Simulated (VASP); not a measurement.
# CdS (Fm-3m) in VASP: a series of runs, part 2 of 2

VASP 6.6.1.

### 3 Elastic constants, r2SCAN

This run uses another cell than the first one, of 19.41 Å³/atom.

File INCAR:

```
ALGO = Normal
EDIFF = 1E-8
ENCUT = 600
IBRION = 6
ISIF = 3
ISMEAR = 0
LASPH = True
LCHARG = True
LMIXTAU = True
LREAL = False
LWAVE = False
METAGGA = R2SCAN
NBANDS = 16
NELM = 80
NFREE = 2
NSW = 1
POTIM = 0.015
PREC = Accurate
SIGMA = 0.01
```

File KPOINTS:

```
k-points
0
Gamma
  8 8 8
```

File POSCAR:

```
CdS
1.0
    0.0000000000      2.6874292063      2.6874292063
    2.6874292063      0.0000000000      2.6874292063
    2.6874292063      2.6874292063      0.0000000000
Cd S
1 1
Direct
    0.0000000000      0.0000000000      0.0000000000
    0.5000000000      0.5000000000      0.5000000000
```

Potentials or basis: VASP PAW PBE potentials, release 64 (Cd, S).

Command:

```
$ cat potpaw_PBE.64/Cd/POTCAR potpaw_PBE.64/S/POTCAR > POTCAR
$ mpirun -np 1 vasp_std > vasp.out
```

OUTCAR:

```text
EDIFF = 1E-8
   ENCUT = 600
   IBRION = 6
   ISIF = 3
   ISMEAR = 0
   LASPH = True
   LREAL = False
   METAGGA = R2SCAN
   NELM = 80
   NFREE = 2
   NSW = 1
   POTIM = 0.015
   PREC = Accurate

 ion  position               nearest neighbor table
   1  0.000  0.000  0.000-   2 2.69   2 2.69   2 2.69   2 2.69   2 2.69   2 2.69
   2  0.500  0.500  0.500-   1 2.69   1 2.69   1 2.69   1 2.69   1 2.69   1 2.69

  LATTYP: Found a face centered cubic cell.
 ALAT       =     5.3748584126

  Lattice vectors:

 A1 = (   0.0000000000,   2.6874292063,   2.6874292063)
 A2 = (   2.6874292063,   0.0000000000,   2.6874292063)
 A3 = (   2.6874292063,   2.6874292063,   0.0000000000)

Analysis of symmetry for initial positions (statically):
=====================================================================
 Subroutine PRICEL returns:
 Original cell was already a primitive cell.

 Routine SETGRP: Setting up the symmetry group for a
 face centered cubic supercell.

 Subroutine GETGRP returns: Found 48 space group operations
 (whereof 48 operations were pure point group operations)
 out of a pool of 48 trial point group operations.

The static configuration has the point symmetry O_h .

Analysis of symmetry for dynamics (positions and initial velocities):
=====================================================================
 Subroutine PRICEL returns:
 Original cell was already a primitive cell.

 Routine SETGRP: Setting up the symmetry group for a
 face centered cubic supercell.

 Subroutine GETGRP returns: Found 48 space group operations
 (whereof 48 operations were pure point group operations)
 out of a pool of 48 trial point group operations.

The dynamic configuration has the point symmetry O_h .

 Subroutine INISYM returns: Found 48 space group operations
 (whereof 48 operations are pure point group operations),
 and found     1 'primitive' translations

----------------------------------------------------------------------------------------

                                     Primitive cell

  volume of cell :      38.8187

  direct lattice vectors                    reciprocal lattice vectors
     0.000000000  2.687429206  2.687429206    -0.186051413  0.186051413  0.186051413
     2.687429206  0.000000000  2.687429206     0.186051413 -0.186051413  0.186051413
     2.687429206  2.687429206  0.000000000     0.186051413  0.186051413 -0.186051413

  length of vectors
     3.800598831  3.800598831  3.800598831     0.322250499  0.322250499  0.322250499

[... 234 lines left out ...]

[... ionic steps 4 to 14 ...]

--------------------------------------- Ionic step       15  -------------------------------------------

 number of electron      17.9999999 magnetization

------------------------ aborting loop because EDIFF is reached ----------------------------------------
[... 67 lines left out ...]
--------------------------------------- Ionic step       17  -------------------------------------------

 number of electron      17.9999994 magnetization

 Free energy of the ion-electron system (eV)
  ---------------------------------------------------
  ext. energy  EPLUGINS =         0.00000000
  ---------------------------------------------------
  free energy    TOTEN  =       -29.49765341 eV

  energy without entropy =      -29.49765341  energy(sigma->0) =      -29.49765341

 E-fermi :   3.2970     XC(G=0): -11.2399

 val. band max:        3.2040450821   @ k =   0.5000   0.0000   0.0000
 cond. band min:       3.9318952570   @ k =   0.5000   0.5000   0.0000
 fundamental gap:      0.7278501749
 Fermi energy:         3.2970442514

 k-point     1 :       0.0000    0.0000    0.0000
  band No.  band energies     occupation
      1     -10.4715      2.00000
      2      -4.7588      2.00000
      3      -4.7582      2.00000
      4      -4.7556      2.00000
      5      -4.7556      2.00000
      6      -4.7553      2.00000
[... 433 lines left out ...]
      3      -4.8903      2.00000
      4      -4.8322      2.00000
      5      -4.5082      2.00000
      6      -4.3994      2.00000
[... 8 lines left out ...]
     15      16.6176      0.00000
     16      18.7560      0.00000

 [... further k-points ...]

------------------------ aborting loop because EDIFF is reached ----------------------------------------

  FORCE on cell =-STRESS in cart. coord.  units (eV):
  Direction    XX          YY          ZZ          XY          YZ          ZX
  --------------------------------------------------------------------------------------
  -------------------------------------------------------------------------------------
  Total        1.0995721      1.0924331      1.0924331     -0.0000000      0.0000000      0.0000000
  in kB       45.3829993     45.0883490     45.0883490     -0.0000000      0.0000000      0.0000000
  external PRESSURE =      45.1865658 kB  Pullay stress =       0.0000000 kB
[... 17 lines left out ...]
  FREE ENERGIE OF THE ION-ELECTRON SYSTEM (eV)
  ---------------------------------------------------
  free  energy   TOTEN  =       -29.4976534132 eV

  energy  without entropy=      -29.4976534132  energy(sigma->0) =      -29.49765341

 INTERNAL STRAIN TENSORS FROM STRAINED CELLS
 ============================================

 INTERNAL STRAIN TENSOR FOR ION    1 for displacements in x,y,z  (eV/Angst):
          X           Y           Z          XY          YZ          ZX
  --------------------------------------------------------------------------------
  x     0.00000     0.00000    -0.00000     0.00000     0.00000     0.00000
  y     0.00000     0.00000     0.00000    -0.00000     0.00000     0.00000
  z     0.00000    -0.00000    -0.00000     0.00000     0.00000    -0.00000

 INTERNAL STRAIN TENSORS FROM DISPLACED ATOMS
 ============================================

 INTERNAL STRAIN TENSOR FOR ION    1 for displacements in x,y,z  (eV/Angst):
          X           Y           Z          XY          YZ          ZX
  --------------------------------------------------------------------------------
  x     0.00000     0.00000     0.00000     0.00000     0.00000     0.00000
  y     0.00000     0.00000     0.00000     0.00000     0.00000     0.00000
  z     0.00000     0.00000     0.00000     0.00000     0.00000     0.00000

 INTERNAL STRAIN TENSOR FOR ION    2 for displacements in x,y,z  (eV/Angst):
          X           Y           Z          XY          YZ          ZX
  --------------------------------------------------------------------------------
  x     0.00000     0.00000     0.00000     0.00000     0.00000     0.00000
  y     0.00000     0.00000     0.00000     0.00000     0.00000     0.00000
  z     0.00000     0.00000     0.00000     0.00000     0.00000     0.00000

 Eigenvectors and eigenvalues of the dynamical matrix
 ----------------------------------------------------

   1 f  =    5.050655 THz    31.734202 2PiTHz  168.471719 cm-1    20.887822 meV
             X         Y         Z           dx          dy          dz
      0.000000  0.000000  0.000000    -0.469306    0.000000    0.000000
      2.687429  2.687429  2.687429     0.883035    0.000000    0.000000
[... 21 lines left out ...]
   6 f/i=    0.010327 THz     0.064885 2PiTHz    0.344463 cm-1     0.042708 meV
             X         Y         Z           dx          dy          dz
      0.000000  0.000000  0.000000     0.000000    0.000000    0.883035
      2.687429  2.687429  2.687429     0.000000    0.000000    0.469306

--------------------------------------------------------------------------------------------------------

 ELASTIC MODULI CONTR FROM IONIC RELAXATION (kBar)
 Direction    XX          YY          ZZ          XY          YZ          ZX
 --------------------------------------------------------------------------------
 XX           0.0000      0.0000      0.0000      0.0000      0.0000      0.0000
 YY           0.0000      0.0000      0.0000      0.0000      0.0000      0.0000
 ZZ           0.0000      0.0000      0.0000      0.0000      0.0000      0.0000
 XY           0.0000      0.0000      0.0000      0.0000      0.0000      0.0000
 YZ           0.0000      0.0000      0.0000      0.0000      0.0000      0.0000
 ZX           0.0000      0.0000      0.0000      0.0000      0.0000      0.0000
 --------------------------------------------------------------------------------

 TOTAL ELASTIC MODULI (kBar)
 Direction    XX          YY          ZZ          XY          YZ          ZX
 --------------------------------------------------------------------------------
 XX        1738.7076    607.6255    607.6255     -0.0000     -0.0000     -0.0000
 YY         607.6255   1738.7076    607.6255      0.0000      0.0000      0.0000
 ZZ         607.6255    607.6255   1738.7076     -0.0000     -0.0000      0.0000
 XY          -0.0000      0.0000     -0.0000    373.1282     -0.0000      0.0000
 YZ          -0.0000      0.0000     -0.0000     -0.0000    373.1282     -0.0000
 ZX          -0.0000      0.0000      0.0000      0.0000     -0.0000    373.1282
 --------------------------------------------------------------------------------
```

stdout:

```text
POSCAR found type information on POSCAR CdS
 POSCAR found :  2 types and       2 ions
 scaLAPACK will be used
 -----------------------------------------------------------------------------
|                                                                             |
|                                                                             |
|     You enforced a specific xc type in the INCAR file but a different       |
|     I HOPE YOU KNOW WHAT YOU ARE DOING!                                     |
[... 32 lines left out ...]
 Finite differences progress:
 bond charge predicted
 Finite differences progress:
 bond charge predicted
 Finite differences progress:
 bond charge predicted
 Finite differences progress:
 bond charge predicted
 Finite differences progress:
 bond charge predicted
 Finite differences progress:
 bond charge predicted
 Finite differences progress:
```

Wall time 2.1 h (1 thread of Oxide Virtual Turin-like, shared host); peak memory 0.31 GiB.

Results:

| Property | Result |
| --- | --- |
| Elastic constants C11, C12, C44 | 178, 65, 37 GPa |
| Voigt bulk modulus | 103 GPa |
| Highest phonon frequency at Γ, LO-TO splitting left out | 168 cm⁻¹ |

Phonon frequencies in cm⁻¹ (negative: imaginary):
```
              q point        frequencies
(0.000, 0.000, 0.000)  0 0 0 168 168 168
```

Elastic tensor in Voigt notation (GPa, in the Cartesian axes of the cell as first typed):
```
178  65  65   0   0   0
 65 178  65   0   0   0
 65  65 178   0   0   0
  0   0   0  37   0   0
  0   0   0   0  37   0
  0   0   0   0   0  37
```

Clamped-ion elastic tensor (GPa):
```
178  65  65   0   0   0
 65 178  65   0   0   0
 65  65 178   0   0   0
  0   0   0  37   0   0
  0   0   0   0  37   0
  0   0   0   0   0  37
```

Note on the elastic constants: the cell is under a pressure of 4.5 GPa, the mean of the first three numbers on the first "in kB" line of OUTCAR. That line isn't among those quoted here. By convention, VASP's IBRION = 6 tables give the curvature of the energy in logarithmic strain, while the moduli and stability follow from the slopes of stress against strain. In a stressed cell the two differ by the pressure in the nine constants of the upper-left block (C11, C12, …, C33). So 4.5 GPa was added to those nine, and the others, such as C44, are unchanged. That makes C11 178 GPa in place of 174, and the Voigt bulk modulus 103 GPa in place of 98. The table in the OUTCAR excerpt is as VASP printed it.

Caveat: the cell is under stress, which shifts elastic constants; the PAW data sets were made with another functional, which shifts forces and pressure a little.
